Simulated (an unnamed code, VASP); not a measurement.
# Ta3Mo: VASP beside the unnamed code

```
CELL_PARAMETERS angstrom
6.55840 -0.00002 -0.00029
-0.00002 6.54786 0.00118
-0.00027 0.00118 6.54784
ATOMIC_POSITIONS crystal
Mo 0.99749 0.00005 0.00454
Mo 0.99747 0.00005 0.49885
Mo 0.75193 0.24722 0.25172
Mo 0.75194 0.75291 0.25172
Ta 0.50543 0.00005 0.00729
Ta 0.99325 0.50004 0.00712
Ta 0.24398 0.24449 0.25172
Ta 0.50311 0.50005 0.00650
Ta 0.50542 0.00005 0.49615
Ta 0.99324 0.50005 0.49632
Ta 0.24399 0.75561 0.25170
Ta 0.24632 0.24525 0.75173
Ta 0.50310 0.50005 0.49694
Ta 0.75616 0.24464 0.75173
Ta 0.24632 0.75485 0.75170
Ta 0.75616 0.75546 0.75172
```

Alike in both runs: functional PBE; k mesh 3 × 3 × 3; occupations gaussian, width 0.1 eV; no spin polarisation.

The unnamed code relaxed the structure, and its values are those at the end. VASP's run is a single point on that final structure, the one shown.

|  | VASP | unnamed code |
| --- | --- | --- |
| version | VASP 6.6.1 | unnamed code |
| potentials or method | VASP PAW PBE potentials, release 64 (Mo_sv, Ta_pv) | scalar-relativistic, plane waves, PAW |
| plane-wave cutoff (eV) | 520 | 420 |
| valence electrons in the cell | 188 | 212 |

|  | VASP | unnamed code | unnamed code less VASP |
| --- | --- | --- | --- |
| gap on the k mesh at the Fermi level (eV) | none | none | - |
| pressure (GPa) | 0.2 | 0.0 | -0.18 |
| rms of the force components (eV/Å) | 0.004 | 0.002 | -0.0019 |

A gap of «none» marks a metal or a gap that the smearing closes. The functional is the same, so the differences come from potentials, cutoffs and numerics. VASP's potentials hold 188 valence electrons a cell and the unnamed code's 212, so a difference there can come from the potentials and not from the codes.

Neither program's run includes spin-orbit coupling.

Run times:

|  | VASP | unnamed code |
| --- | --- | --- |
| wall time | not given | 90 s |
| run on | 1 core | 4 threads |
| processor | Intel Xeon 6975P-C (Granite Rapids) | Intel Xeon Platinum 8375C (Ice Lake) |
| launch command | `mpirun -np 1 vasp_std > vasp.out` | `dft run input.yaml --threads 4 --pin off --max-ram 9216MiB --backend cpu --events-out ev --progress --plain --runs-dir out` |

Each run was timed once on a host shared with other jobs, which can slow it. The unnamed code's time covers its whole relaxation, of 7 steps. The unnamed code was a development build. These times show the scale of the cost.
